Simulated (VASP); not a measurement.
Write the native input for VASP 6.6.1 that does the following.

* Task: single point
* Functional: r2SCAN
* Potentials or basis: VASP PAW PBE potentials, release 64 (O, Sc_sv, B)
* Cutoff: 520 eV
* k mesh: 5 × 5 × 6
* Occupations: fermi-dirac, width 0.1 eV
* Spin: no spin polarisation
* Dipole correction: no
* Further INCAR settings: ALGO = Normal; EDIFF = 1e-07; NBANDS = 46

Crystal: Sc2B2O7.

```xyz
11
Lattice="3.0531 3.9897 0.0000 3.0531 -3.9897 0.0000 0.9717 0.0000 -4.2875" Properties=species:S:1:pos:R:3 pbc="T T T"
O     2.2039    1.2576   -3.3713
O     4.8740    1.2576   -0.9162
O     4.8740   -1.2576   -0.9162
O     2.2039   -1.2576   -3.3713
O     0.4859    0.0000   -2.1438
O     2.6735    0.0000   -1.1971
O     4.4044    0.0000   -3.0905
Sc    3.0531   -1.5206    0.0000
Sc    3.0531    1.5206    0.0000
B     1.9413    0.0000   -2.5363
B     5.1366    0.0000   -1.7512
```

These files were run (other wordings do the same):

POSCAR

```
Sc2B2O7
1.0
    3.0530750000      3.9897020000      0.0000000000
    3.0530750000     -3.9897020000      0.0000000000
    0.9717450000      0.0000000000     -4.2875360000
O Sc B
7 2 2
Direct
    0.3934000000      0.0782000000      0.7863000000
    0.9218000000      0.6066000000      0.2137000000
    0.6066000000      0.9218000000      0.2137000000
    0.0782000000      0.3934000000      0.7863000000
    0.0000000000      0.0000000000      0.5000000000
    0.3934000000      0.3934000000      0.2792000000
    0.6066000000      0.6066000000      0.7208000000
    0.3094400000      0.6905600000      0.0000000000
    0.6905600000      0.3094400000      0.0000000000
    0.2237900000      0.2237900000      0.5915600000
    0.7762100000      0.7762100000      0.4084400000
```

INCAR.step1

```
SYSTEM = Sc2B2O7
PREC = Accurate
ENCUT = 520
ISMEAR = -1
SIGMA = 0.1
LREAL = .False.
LASPH = .True.
NELM = 60
NBANDS = 46
GGA = PE
ALGO = Normal
EDIFF = 1E-4
LWAVE = .True.
LCHARG = .False.
```

INCAR.step2

```
SYSTEM = Sc2B2O7
PREC = Accurate
ENCUT = 520
EDIFF = 1E-7
ISMEAR = -1
SIGMA = 0.1
LREAL = .False.
LASPH = .True.
NELM = 60
ALGO = Normal
ISIF = 2
LWAVE = .False.
LCHARG = .False.
METAGGA = R2SCAN
LMIXTAU = .True.
NBANDS = 46
ISTART = 1
```

KPOINTS

```
Automatic mesh
0
Gamma
  5 5 6
  0 0 0
```

Potentials or basis: VASP PAW PBE potentials, release 64 (O, Sc_sv, B).

Run with:

```bash
$ cat potpaw_PBE.64/O/POTCAR potpaw_PBE.64/Sc_sv/POTCAR potpaw_PBE.64/B/POTCAR > POTCAR
$ cp INCAR.step1 INCAR
$ mpirun -np 1 vasp_std > vasp.out
$ cp INCAR.step2 INCAR
$ mpirun -np 1 vasp_std > vasp.out
```

Results of the run:

```yaml
Pressure: 12.7 GPa
Largest_force: 4.904 eV/Å
Band_gap_on_the_k_mesh: zero (bands 35 and 36 overlap by 0.22 eV)
```

Caveat: the stress differs along the axes, from 8 to 16 GPa; the PAW data sets were made with another functional, which shifts forces and pressure a little.

Run time: 12 min on 1 thread of AMD EPYC 9R45 96-Core Processor (Zen 5), with other jobs on the host, peak memory 0.33 GiB.
